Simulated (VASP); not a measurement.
Write the native input for VASP 6.6.1 that does the following.

```yaml
Task: single point
Functional: PBEsol
Potentials_or_basis: VASP PAW PBE potentials, release 64 (Si)
Cutoff: 400 eV
k_mesh: 2 × 2 × 2
Occupations: gaussian, width 0.05 eV
Spin: no spin polarisation
Dipole_correction: no
Further_INCAR_settings: ALGO = Normal; EDIFF = 1e-06; NBANDS = 48
```

The structure of Si (a cell with a defect) lies in POSCAR:

```
Si
1.0
    0.0000000000      5.4300000000      5.4300000000
    5.4300000000      0.0000000000      5.4300000000
    5.4300000000      5.4300000000      0.0000000000
Si
17
Direct
    0.0183667587     -0.0406159300      0.0042973297
    0.1340707182      0.1249084715      0.1169937385
    0.0043757827      0.0035013812      0.4892934622
    0.1317869245      0.1068397790      0.6298066298
    0.0177359116      0.5189675875      0.0043777164
    0.1008469613      0.6012825046      0.1971441989
   -0.0262081952      0.4739702578      0.5784962247
    0.1314832413      0.6321532228      0.6297521179
    0.5090931860      0.0098731123     -0.0277920810
    0.6242751381      0.1249440147      0.1169644567
    0.5030302026      0.0035366483      0.4892342541
    0.6332627072      0.1337083794      0.5999076427
    0.4590232044      0.5191279926      0.0043657459
    0.6241572744      0.6348134438      0.1170834254
    0.5028844383      0.5049207182      0.4894743094
    0.6066587477      0.6322292818      0.6297716390
    0.8369180479      0.3372495396     -0.0109703499
```

The input as run:

INCAR

```
SYSTEM = Si
PREC = Accurate
ENCUT = 400
EDIFF = 1E-6
ISMEAR = 0
SIGMA = 0.05
LREAL = .FALSE.
LASPH = .TRUE.
NELM = 120
ALGO = Normal
ISIF = 2
LWAVE = .FALSE.
LCHARG = .FALSE.
GGA = PS
NBANDS = 48
GGA_COMPAT = .FALSE.
```

KPOINTS

```
regular mesh
0
G
  2 2 2
  0 0 0
```

Potentials or basis: VASP PAW PBE potentials, release 64 (Si).

Run with:

```bash
$ cat potpaw_PBE.64/Si/POTCAR > POTCAR
$ mpirun -np 1 vasp_std > vasp.out
```

Results of the run:

```
Pressure               : 2.4 GPa
Largest force          : 0.025 eV/Å
Band gap on the k mesh : zero (bands 34 and 35 overlap by 0.10 eV)
```

Caveat: the k points lie up to 0.50 Å⁻¹ apart; the PAW data sets were made with another functional, which shifts forces and pressure a little.

Run time: 86 s on 1 thread of Intel Xeon 8481C (shared host), peak memory 0.34 GiB.
